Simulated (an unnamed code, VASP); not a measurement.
## One calculation of Pt2C, two programs

```
Pt C
1.0
     2.83030    0.00000    0.00000
     0.00000    2.83030    0.00000
     0.00000    0.00000    5.07335
Pt C
2 1
Direct
  0.50000 0.00000 0.71632
  0.00000 0.50000 0.28368
  0.00000 0.00000 0.00000
```

Change from the starting cell: species swapped into the Ta2H type (P-4m2, No. 115).

Alike in both runs: functional PBE; k mesh 16 × 16 × 10; occupations gaussian, width 0.1 eV; no spin polarisation.

The unnamed code relaxed the structure, and its values are those at the end. VASP's run is a single point on that final structure, the one shown.

|  | VASP | unnamed code |
| --- | --- | --- |
| version | VASP 6.6.1 | unnamed code |
| potentials or method | VASP PAW PBE potentials, release 64 (Pt, C) | scalar-relativistic, plane waves, PAW |
| plane-wave cutoff (eV) | 520 | 420 |
| valence electrons in the cell | 24 | 40 |

VASP gave:

| Quantity | Value |
| --- | --- |
| gap on the k mesh at the Fermi level (eV) | none |
| pressure (GPa) | 0.1 |
| rms of the force components (eV/Å) | 0.028 |

Task: What did the unnamed code give for the same quantities?

Result: gap on the k mesh at the Fermi level (eV): none; pressure (GPa): 0.0; rms of the force components (eV/Å): 0.000.

A gap of «none» marks a metal or a gap that the smearing closes. VASP's potentials hold 24 valence electrons a cell and the unnamed code's 40, so a difference there can come from the potentials and not from the codes.

Spin-orbit coupling is off throughout.

Run times:

|  | unnamed code | VASP |
| --- | --- | --- |
| wall time | 164 s | not given |
| run on | 1 thread | 1 core |
| processor | Arm Neoverse V1 | virtual AMD Turin |
| launch command | `dft run input.yaml --threads 1 --pin off --max-ram 2560MiB --backend cpu --events-out ev --progress --plain --runs-dir out` | `mpirun -np 1 vasp_std > vasp.out` |

Each run was timed once on a host shared with other jobs, which can slow it. The unnamed code's time covers its whole relaxation, of 7 steps. The unnamed code was a development build. These times show the scale of the cost.
